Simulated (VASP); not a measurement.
A run of VASP 6.6.1 is set up as follows.

INCAR

```
SYSTEM = MgZn2TeSe2
ALGO = Normal ; EDIFF = 1E-6
ENCUT = 600 ; GGA = PE
GGA_COMPAT = .False. ; ISIF = 2
ISMEAR = 0 ; LASPH = .True.
LCHARG = .False. ; LREAL = .False.
LWAVE = .False. ; NBANDS = 31
NELM = 120 ; PREC = Accurate
SIGMA = 0.15
```

Contents of KPOINTS:

```
k-points
0
Gamma
  3 3 2
  0 0 0
```

File POSCAR:

```
MgZn2TeSe2
1.0
    4.1620147389      0.0000000000      0.0000000000
    0.0000000000      4.1620147389      0.0000000000
    0.0000000000      0.0000000000     10.4188197309
Mg Zn Te Se
1 2 1 2
Direct
    0.0000000000      0.0000000000      0.0000000000
    0.5000000000      0.5000000000      0.0000000000
    0.0000000000      0.0000000000      0.5000000000
    0.5000000000      0.5000000000      0.5000000000
    0.5000000000      0.0000000000      0.8574514788
    0.0000000000      0.5000000000      0.1425485212
```

Potentials or basis: VASP PAW PBE potentials, release 64 (Mg, Zn, Te, Se).

Command:

```console
$ cat potpaw_PBE.64/Mg/POTCAR potpaw_PBE.64/Zn/POTCAR potpaw_PBE.64/Te/POTCAR potpaw_PBE.64/Se/POTCAR > POTCAR
$ mpirun -np 1 vasp_std > vasp.out
```

Task: Predict the largest force.

Result: 0.009 eV/Å.

Task: Estimate the pressure.

Result: 0.0 GPa.

Task: Estimate the band gap on the k mesh.

Result: Zero (bands 22 and 23 overlap by 0.48 eV).

Forces on the atoms (eV/Å):
```
Mg   0.000  0.000  0.000
Zn   0.000  0.000  0.000
Zn   0.000  0.000  0.000
Te   0.000  0.000  0.000
Se   0.000  0.000 -0.009
Se   0.000  0.000  0.009
```

Caveat: the k points lie up to 0.50 Å⁻¹ apart; semilocal functionals underestimate gaps, and a narrow one can read as zero; spin-orbit coupling is left out, which moves the levels of the heavy elements.

Time and hardware: the PBE single point behind this (6 atoms in its input) took 51 s of wall time on one MPI rank of Intel Xeon 8481C. The host was shared, so the time is rough.
